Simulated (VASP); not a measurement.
**Mo30Ru (a cell with a defect): single point with PBE**

Mo30Ru (a cell with a defect):

```xyz
31
Lattice="0.0000 6.3226 6.3226 6.3226 0.0000 6.3226 6.3226 6.3226 0.0000" Properties=species:S:1:pos:R:3 pbc="T T T"
Mo   -0.0056   -0.0141   -0.0152
Mo    1.5942    1.5854    1.5854
Mo    3.1303    3.1218    3.1208
Mo    3.1715    3.1628   -0.0105
Mo    4.7483    4.7398    1.5649
Mo    6.3428    6.3341    3.1742
Mo    7.8603    7.8518    4.8027
Mo    3.1718   -0.0102    3.1626
Mo    4.7478    1.5656    4.7383
Mo    6.3423    3.1751    6.3333
Mo    7.8600    4.8036    7.8504
Mo    6.3273    3.1480    3.1475
Mo    7.8640    4.7735    4.7725
Mo    9.4704    6.3149    6.3145
Mo   11.1031    7.8927    7.8917
Mo   -0.0015    3.1630    3.1625
Mo    1.5744    4.7393    4.7384
Mo    3.1837    6.3337    6.3335
Mo    4.8122    7.8517    7.8506
Mo    3.1567    6.3187    3.1475
Mo    4.7820    7.8553    4.7726
Mo    6.3235    9.4618    6.3144
Mo    7.9013   11.0944    7.8918
Mo    3.1564    3.1478    6.3180
Mo    4.7817    4.7732    7.8554
Mo    6.3237    6.3150    9.4614
Mo    7.9009    7.8924   11.0944
Mo    7.9482    7.9394    7.9396
Mo    9.5076    9.4990    9.4988
Mo   11.0737   11.0650   11.0643
Ru    4.6894    4.6808    4.6800
```

* Program: VASP 6.6.1
* Task: single point
* Functional: PBE
* Potentials or basis: VASP PAW PBE potentials, release 64 (Mo_sv, Ru_pv)
* Cutoff: 400 eV
* k mesh: 1 × 1 × 1
* Occupations: methfessel-paxton, width 0.1 eV
* Spin: no spin polarisation

* Pressure: -14.1 GPa
* Largest force: 0.018 eV/Å

Forces in eV/Å, atoms in the order of the input:
```
Mo  -0.005 -0.006 -0.001
Mo   0.000  0.002 -0.006
Mo   0.004  0.003  0.003
Mo  -0.001  0.000 -0.002
Mo  -0.007 -0.007  0.009
Mo  -0.010 -0.010  0.002
Mo  -0.002 -0.003  0.004
Mo  -0.003  0.000 -0.004
Mo  -0.001  0.009  0.001
Mo  -0.006 -0.002 -0.007
Mo  -0.002  0.000  0.003
Mo  -0.006  0.006  0.005
Mo  -0.002  0.003  0.004
Mo  -0.002  0.004  0.002
Mo  -0.004  0.001  0.003
Mo   0.001 -0.002 -0.003
Mo   0.006 -0.002 -0.001
Mo  -0.001 -0.007 -0.008
Mo   0.000 -0.003  0.001
Mo   0.006 -0.007  0.004
Mo   0.003 -0.001  0.004
Mo   0.005 -0.001  0.002
Mo   0.001 -0.002  0.002
Mo   0.006  0.004 -0.004
Mo   0.005  0.004 -0.004
Mo   0.002  0.002 -0.004
Mo   0.005  0.005 -0.008
Mo  -0.008 -0.007 -0.015
Mo   0.000 -0.001 -0.002
Mo   0.009  0.007  0.011
Ru   0.010  0.010  0.011
```

Stress tensor (GPa, compression positive):
```
-14.07   0.47   0.47
  0.47 -14.07   0.47
  0.47   0.47 -14.07
```

Levels at points of the mesh, in eV from the Fermi level:
| k point | band 213 | band 214 | band 215 | band 216 | band 217 | band 218 | band 219 | band 220 | band 221 | band 222 |
| --- | --- | --- | --- | --- | --- | --- | --- | --- | --- | --- |
| (0.00, 0.00, 0.00) | -0.79 | -0.75 | -0.72 | -0.72 | -0.18 | 0.09 | 0.09 | 0.51 | 0.51 | 0.56 |

Wall time 8.9 min on 1 thread of Intel Xeon 8259CL, with other jobs on the host, peak memory 0.48 GiB.

Caveat: the k points lie up to 0.86 Å⁻¹ apart.
